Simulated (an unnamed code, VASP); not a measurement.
**One calculation of Ti4RuC, two programs**

```
Ti Ru C
1.0
     4.44750    0.00000    0.00000
    -2.22375    3.85165    0.00000
     0.00000    0.00000    5.18065
Ti Ru C
4 1 1
Cartesian
  0.0000 2.5678 0.0000
  2.2238 1.2839 0.0000
  0.0000 2.5678 2.5903
  2.2238 1.2839 2.5903
  0.0000 0.0000 0.0000
  0.0000 0.0000 2.5903
```

Alike in both runs: functional PBE; k mesh 4 × 4 × 3; occupations gaussian, width 0.2 eV; no spin polarisation.

The unnamed code relaxed the structure, and its values are those at the end. VASP's run is a single point on that final structure, the one shown.

```csv
,VASP,unnamed code
version,VASP 6.6.1,unnamed code
potentials or method,"VASP PAW PBE potentials, release 64 (Ti_sv, Ru_pv, C)","scalar-relativistic, plane waves, PAW"
plane-wave cutoff (eV),600,420
valence electrons in the cell,66,68
```

```csv
,VASP,unnamed code,unnamed code less VASP
gap on the k mesh at the Fermi level (eV),none,none,-
pressure (GPa),-0.4,-0.2,+0.17
```

A gap of «none» marks a metal or a gap that the smearing closes. With one functional, cell and mesh, what is left measures potentials, basis and numerics. VASP's potentials hold 66 valence electrons a cell and the unnamed code's 68, so a difference there can come from the potentials and not from the codes.

The k mesh is coarse, so the values compare programs but aren't converged.

Time and hardware:

- unnamed code: 15 s of wall time on 1 thread of an AMD EPYC (Zen 3), started by `dft run input.yaml --threads 1 --pin off --max-ram 2560MiB --backend cpu --events-out ev --progress --plain --runs-dir out`.

Each time is that of a single run on a shared host, so it is rough. The unnamed code's time covers its whole relaxation, of 4 steps. The unnamed code was a development build. These times show the scale of the cost.
